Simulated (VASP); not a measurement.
**ZrO2: single point with PBE**

Crystal: ZrO2.

```
Zr O
1.0
     0.00000    2.69442    2.52710
     2.69442    0.00000    2.52710
     2.69442    2.69442    0.00000
Zr O
1 2
Direct
  0.00000 0.00000 0.00000
  0.25000 0.25000 0.25000
  0.75000 0.75000 0.75000
```

This cell differs from its parent crystal: volume 12.231 Å^3 an atom, c/a of the conventional cell 0.9379.

- Program: VASP 6.6.1
- Task: single point
- Functional: PBE
- Potentials or basis: VASP PAW PBE potentials, release 64 (Zr_sv, O)
- Cutoff: 600 eV
- k mesh: 8 × 8 × 8
- Occupations: gaussian, width 0.05 eV
- Spin: no spin polarisation
- Dipole correction: no
- Further INCAR settings: ALGO = Normal; EDIFF = 1e-06; NBANDS = 19

The pressure is -17.7 GPa and the band gap on the k mesh is 2.34 eV, indirect (least direct gap 2.75 eV).

Stress tensor (GPa, compression positive):
```
-25.67   0.00   0.00
  0.00 -25.67   0.00
  0.00   0.00  -1.64
```

Levels at points of the mesh, in eV from the valence-band top:
```tsv
k point	band 9	band 10	band 11	band 12	band 13	band 14	band 15	band 16
(0.00, 0.00, 0.00)	-5.05	-1.19	-1.19	-0.41	2.34	2.72	5.41	7.61
(0.50, 0.00, 0.00)	-2.80	-2.78	-2.03	-1.93	3.02	3.21	4.63	6.87
(0.50, 0.50, 0.00)	-3.44	-1.96	-1.96	0.00	2.98	3.73	4.88	6.07
(0.50, 0.00, 0.50)	-3.21	-2.21	-1.20	-0.63	2.76	3.85	4.21	5.61
```

Wall time 72 s on 1 thread of Intel(R) Xeon(R) Platinum 8488C (Sapphire Rapids), with other jobs on the host, peak memory 0.19 GiB.

 A k mesh can miss the band edges.
